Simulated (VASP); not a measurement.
# AlH5 (P6/mmm) in VASP: further runs, part 2 of 2

VASP 6.6.1.

### Step 4. Single point, PBEsol

This run uses another cell than the first one, of 5.26 Å³/atom.

INCAR reads:

```
PREC = Accurate
ENCUT = 500
EDIFF = 1E-6
ISMEAR = 0
SIGMA = 0.1
LREAL = F
LASPH = T
NELM = 120
ALGO = Normal
ISIF = 2
LWAVE = F
LCHARG = F
GGA = PS
NBANDS = 13
GGA_COMPAT = F
```

KPOINTS reads:

```
regular mesh
0
Gamma
  12 12 10
```

POSCAR reads:

```
AlH5
1.0
    3.1828955268      0.0000000000      0.0000000000
   -1.5914477634      2.7564683839      0.0000000000
    0.0000000000      0.0000000000      3.5974535134
Al H
1 5
Direct
    0.0000000000      0.0000000000      0.0000000000
    0.5000000000      0.0000000000      0.5000000000
    0.5000000000      0.5000000000      0.5000000000
    0.0000000000      0.5000000000      0.5000000000
    0.3333333333      0.6666666667      0.0000000000
    0.6666666667      0.3333333333      0.0000000000
```

Potentials or basis: VASP PAW PBE potentials, release 64 (Al, H).

Launch:

```
$ cat potpaw_PBE.64/Al/POTCAR potpaw_PBE.64/H/POTCAR > POTCAR
$ mpirun -np 1 vasp_std > vasp.out
```

OUTCAR:

```text
PREC = Accurate
   ENCUT = 500
   EDIFF = 1E-6
   ISMEAR = 0
   LREAL = F
   LASPH = T
   NELM = 120
   ISIF = 2
   GGA = PS

 ion  position               nearest neighbor table
   1  0.000  0.000  0.000-   5 1.84   6 1.84   6 1.84   5 1.84   6 1.84   5 1.84
   2  0.500  0.000  0.500-
   3  0.500  0.500  0.500-
   4  0.000  0.500  0.500-
   5  0.333  0.667  0.000-   1 1.84   1 1.84   1 1.84
   6  0.667  0.333  0.000-   1 1.84   1 1.84   1 1.84

  LATTYP: Found a hexagonal cell.
[... 590 lines left out ...]
  -------------------------------------------------------------------------------------
  Total       -0.0656971     -0.0656971     -0.0629168      0.0000000      0.0000000      0.0000000
  in kB       -3.3349256     -3.3349256     -3.1937911      0.0000000      0.0000000      0.0000000
  external PRESSURE =      -3.2878808 kB  Pullay stress =       0.0000000 kB

 VOLUME and BASIS-vectors are now :
 -----------------------------------------------------------------------------
  energy-cutoff  :      500.00
  volume of cell :       31.56
      direct lattice vectors                 reciprocal lattice vectors
     3.182895527  0.000000000  0.000000000     0.314179335  0.181391524  0.000000000
    -1.591447763  2.756468384  0.000000000     0.000000000  0.362783047  0.000000000
     0.000000000  0.000000000  3.597453513     0.000000000  0.000000000  0.277974405

 POSITION                                       TOTAL-FORCE (eV/Angst)
 -----------------------------------------------------------------------------------
      0.00000      0.00000      0.00000         0.000000      0.000000      0.000000
      1.59145      0.00000      1.79873         0.000000      0.000000      0.000000
      0.79572      1.37823      1.79873         0.000000      0.000000      0.000000
     -0.79572      1.37823      1.79873         0.000000      0.000000      0.000000
     -0.00000      1.83765      0.00000        -0.000000      0.000000      0.000000
      1.59145      0.91882      0.00000         0.000000      0.000000     -0.000000
 -----------------------------------------------------------------------------------
    total drift:                               -0.000000     -0.000000      0.000000

  FREE ENERGIE OF THE ION-ELECTRON SYSTEM (eV)
  ---------------------------------------------------
  free  energy   TOTEN  =       -16.3974153276 eV

  energy  without entropy=      -16.3929150598  energy(sigma->0) =      -16.39516519
```

stdout:

```text
POSCAR found type information on POSCAR AlH
 POSCAR found :  2 types and       6 ions
 scaLAPACK will be used
 -----------------------------------------------------------------------------
|                                                                             |
|                                                                             |
|     You enforced a specific xc type in the INCAR file but a different       |
|     I HOPE YOU KNOW WHAT YOU ARE DOING!                                     |
|                                                                             |
 -----------------------------------------------------------------------------

 LDA part: xc-table for (Slater+PW92), standard interpolation
 POSCAR, INCAR and KPOINTS ok, starting setup
 FFT: planning ... GRIDC
 FFT: planning ... GRID_SOFT
 FFT: planning ... GRID
 WAVECAR not read
 entering main loop
```

Run time: 22 s. Hardware: 1 thread of Intel Xeon 8481C, shared host; peak memory 0.16 GiB.

What came out:

```yaml
Free_energy: -16.3974 eV
Pressure: -0.3 GPa
Band_gap_on_the_k_mesh: zero (bands 4 and 5 overlap by 7.82 eV)
```

Levels at points of the mesh, in eV from the Fermi level:
```csv
k point,band 1,band 2,band 3,band 4,band 5,band 6,band 7,band 8
"(0.00, 0.00, 0.00)",-13.92,-5.29,0.20,1.77,3.16,3.16,6.71,6.71
"(0.50, 0.00, 0.00)",-10.09,-8.29,-2.04,-0.42,0.40,1.91,4.49,5.10
"(0.00, 0.00, 0.50)",-11.62,-10.75,2.20,4.31,4.31,8.07,8.15,8.18
"(0.50, 0.00, 0.50)",-8.00,-6.88,-5.97,-5.24,2.12,2.52,4.01,4.90
```

Caveat: the PAW data sets were made with another functional, which shifts forces and pressure a little.

### Step 5. Relaxation of cell and atoms, PBE

This run uses another cell than the first one, of 5.46 Å³/atom.

INCAR reads:

```
SYSTEM = AlH5
PREC     = Accurate       ! precision mode
ENCUT    = 500            ! plane-wave cutoff, eV
EDIFF    = 1E-7           ! SCF threshold, eV
ISMEAR   = 0              ! smearing method
SIGMA    = 0.1            ! smearing width, eV
LREAL    = .False.        ! projectors in reciprocal space
LASPH    = .True.         ! aspherical terms in the spheres
NELM     = 120            ! most SCF steps
ALGO     = Normal         ! electronic algorithm
ISIF     = 3              ! what is computed and relaxed
LWAVE    = .False.        ! write WAVECAR
LCHARG   = .False.        ! write CHGCAR
GGA      = PE             ! functional
IBRION   = 2              ! ionic algorithm
NSW      = 100            ! ionic steps
EDIFFG   = -0.01          ! ionic threshold
GGA_COMPAT= .False.      
NELMIN   = 4
```

KPOINTS reads:

```
regular mesh
0
Gamma
  12 12 10
  0 0 0
```

Changes to POSCAR since step 4:

```diff
@@ -2,5 +2,5 @@
 1.0
-    3.1828955268      0.0000000000      0.0000000000
-   -1.5914477634      2.7564683839      0.0000000000
-    0.0000000000      0.0000000000      3.5974535134
+    3.1900224681      0.0000000000      0.0000000000
+   -1.5950112340      2.7626404960      0.0000000000
+    0.0000000000      0.0000000000      3.7174439579
 Al H
```

Launch:

```
$ cat potpaw_PBE.64/Al/POTCAR potpaw_PBE.64/H/POTCAR > POTCAR
$ mpirun -np 1 vasp_std > vasp.out
```

It took 47 s on 1 thread of Intel Xeon 8481C, shared host; peak memory 0.16 GiB.

The run converged. Its results:

* Free energy: -15.8656 eV
* Relaxed volume: 5.43 Å³/atom
* Relaxed cell: a = 3.182 Å, b = 3.182 Å, c = 3.718 Å, α = 90.00°, β = 90.00°, γ = 120.00°
* Space group after relaxing (to 0.1 Å): P6/mmm (No. 191)
* Energy gained by relaxing: 0.1 meV/atom
* Ionic steps: 3
* Pressure after relaxing: 0.0 GPa
* Band gap on the k mesh: zero (bands 4 and 5 overlap by 7.93 eV)

Stress tensor (GPa, compression positive):
```
-0.02  0.00  0.00
 0.00 -0.02  0.00
 0.00  0.00  0.12
```

Step by step:
| step | energy change (eV) | largest force (eV/Å) | pressure (GPa) | volume (Å³) |
| --- | --- | --- | --- | --- |
| 1 | 0.0000 | 0.0000 | -0.50 | 32.76 |
| 2 | -0.0003 | 0.0000 | -0.23 | 32.68 |
| 3 | -0.0004 | 0.0000 | 0.03 | 32.61 |

Final structure:
```
Al H
1.0
     3.18238    0.00000    0.00000
    -1.59119    2.75602    0.00000
     0.00000    0.00000    3.71762
Al H
1 5
Cartesian
  0.0000 0.0000 0.0000
  1.5912 0.0000 1.8588
  0.7956 1.3780 1.8588
  -0.7956 1.3780 1.8588
  0.0000 1.8373 0.0000
  1.5912 0.9187 0.0000
```

Levels at points of the mesh, in eV from the Fermi level:
```tsv
k point	band 1	band 2	band 3	band 4	band 5	band 6	band 7	band 8
(0.00, 0.00, 0.00)	-13.60	-5.74	0.00	1.82	3.40	3.40	7.01	7.01
(0.50, 0.00, 0.00)	-9.78	-7.97	-2.51	-0.62	0.72	1.86	4.24	4.99
(0.00, 0.00, 0.50)	-11.57	-10.53	2.15	4.36	4.36	7.54	7.63	8.25
(0.50, 0.00, 0.50)	-7.94	-6.68	-5.93	-5.01	2.28	2.44	4.11	5.07
```

### Step 6. Summary

```tsv
task	level	cell	k mesh	gap on the mesh (eV)	pressure (GPa)
single point	PBE	a = 4.275, b = 4.275, c = 3.564 Å, angles 90.0, 90.0, 120.0°, 6 atoms	6 × 6 × 6	none	-18.8
single point	PBE	a = 3.184, b = 3.184, c = 3.739 Å, angles 90.0, 90.0, 120.0°, 6 atoms	12 × 12 × 10	none	-0.3
single point	PBEsol	a = 3.183, b = 3.183, c = 3.597 Å, angles 90.0, 90.0, 120.0°, 6 atoms	12 × 12 × 10	none	-0.3
relaxation of cell and atoms	PBE	relaxed from a = 3.190, b = 3.190, c = 3.717 Å, angles 90.0, 90.0, 120.0°, 6 atoms	12 × 12 × 10	none	0.0
```

Alike in all rows: potentials or basis VASP PAW PBE potentials, release 64 (Al, H); no spin polarisation; cutoff (eV) 500; smearing gaussian 0.1 eV.

Caveats: the cell stands under tension (at least some runs); the PAW data sets were made with another functional, which shifts forces and pressure a little (at least some runs).

Total energies depend on the potentials used, so only differences within one code and one set of settings carry meaning.
